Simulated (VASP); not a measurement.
Input of a VASP 6.6.1 run:

Contents of POSCAR:

```
BP
1.0
    3.2160327198      0.0000000000      0.0000000000
    0.0000000000      4.5481570196      0.0000000000
    0.0000000000      0.0000000000      3.2160327198
B P
2 2
Direct
    0.0000000000      0.0000000000      0.0000060500
    0.5000000000      0.5000000000      0.5000060500
    0.5000000000      0.2500000000      0.0000060500
    0.0000000000      0.7500000000      0.5000060500
```

INCAR.step1

```
ALGO = Normal ; EDIFF = 1E-5
ENCUT = 550 ; GGA = PE
GGA_COMPAT = F ; ISMEAR = 0
LASPH = T ; LCHARG = F
LREAL = F ; LWAVE = T
NBANDS = 16 ; NELM = 120
PREC = Accurate ; SIGMA = 0.02
```

The input INCAR.step2:

```
ALGO = Normal ; EDIFF = 1E-6
ENCUT = 550 ; GGA_COMPAT = F
ISIF = 2 ; ISMEAR = 0
ISTART = 1 ; LASPH = T
LCHARG = F ; LMIXTAU = T
LREAL = F ; LWAVE = F
METAGGA = R2SCAN ; NBANDS = 16
NELM = 120 ; PREC = Accurate
SIGMA = 0.02
```

The input KPOINTS:

```
k-points
0
Gamma
  8 6 8
```

Potentials or basis: VASP PAW PBE potentials, release 64 (B, P).

Run with:

```sh
$ cat potpaw_PBE.64/B/POTCAR potpaw_PBE.64/P/POTCAR > POTCAR
$ cp INCAR.step1 INCAR
$ mpirun -np 1 vasp_std > vasp.out
$ cp INCAR.step2 INCAR
$ mpirun -np 1 vasp_std > vasp.out
```

Task: What does it give for the pressure?

Result: -1.8 GPa.

Task: Estimate the band gap on the k mesh.

Result: 1.45 eV.

Caveat: the PAW data sets were made with another functional, which shifts forces and pressure a little. A k mesh can miss the band edges.

Cost: the r2SCAN single point behind this (4 atoms in its input) took 94 s (wall time) on one MPI rank of Intel Xeon 8481C. The host was shared with other jobs, which can slow a run.
